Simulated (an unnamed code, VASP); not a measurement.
Al: VASP beside the unnamed code

```
Al
1.0
     8.44864    0.00000    0.00000
    -4.22432    7.31673    0.00000
     0.00000    0.00000   26.53906
Al
27
Direct
  0.22222 0.11111 0.30144
  0.22222 0.44444 0.30144
  0.22222 0.77778 0.30144
  0.55556 0.11111 0.30144
  0.55556 0.44444 0.30144
  0.55556 0.77778 0.30144
  0.88889 0.11111 0.30144
  0.88889 0.44444 0.30144
  0.88889 0.77778 0.30144
  0.44458 0.22248 0.39077
  0.44453 0.55557 0.39091
  0.44445 0.88880 0.39019
  0.77772 0.22227 0.39082
  0.77777 0.55563 0.39120
  0.77792 0.88872 0.39094
  0.11112 0.22223 0.39120
  0.11084 0.55543 0.39093
  0.11110 0.88882 0.39080
  0.66654 0.33328 0.48044
  0.66652 0.66680 0.48068
  0.66656 0.99970 0.47964
  0.99968 0.33314 0.48079
  0.00027 0.66684 0.48067
  0.00027 0.00001 0.48074
  0.33330 0.33337 0.48082
  0.33306 0.66673 0.47975
  0.33389 0.00015 0.47944
```

Alike in both runs: task single point; functional PBE; dispersion D3(BJ); k mesh 3 × 3 × 1; occupations gaussian, width 0.1 eV; no spin polarisation.

|  | VASP | unnamed code |
| --- | --- | --- |
| version | VASP 6.6.1 | unnamed code |
| potentials or method | VASP PAW PBE potentials, release 64 (Al) | scalar-relativistic, plane waves, PAW |
| plane-wave cutoff (eV) | 400 | 420 |
| valence electrons in the cell | 81 | 81 |

VASP gave:

* gap on the k mesh at the Fermi level (eV): none
* rms of the force components (eV/Å): 0.011
* work function, face that differs most (eV): 3.76

What did the unnamed code give for the same quantities?

gap on the k mesh at the Fermi level (eV): none; rms of the force components (eV/Å): 0.012; work function, face that differs most (eV): 3.76.

Atom by atom the forces differ by 0.001 eV/Å (rms over components). A gap of «none» marks a metal or a gap that the smearing closes.

Run times:

|  | VASP | unnamed code |
| --- | --- | --- |
| wall time | not given | 12 s |
| run on | 1 core | 4 threads |
| processor | virtual AMD Turin | Intel Xeon 6975P-C (Granite Rapids) |
| launch command | `mpirun -np 1 vasp_std > vasp.out` | `dft run input.yaml --threads 4 --pin off --max-ram 10240MiB --backend cpu --events-out ev --progress --plain --runs-dir out` |

Each time is that of a single run on a host shared with other jobs, which can slow it. A run may also have computed things that aren't shown. The unnamed code was a development build.
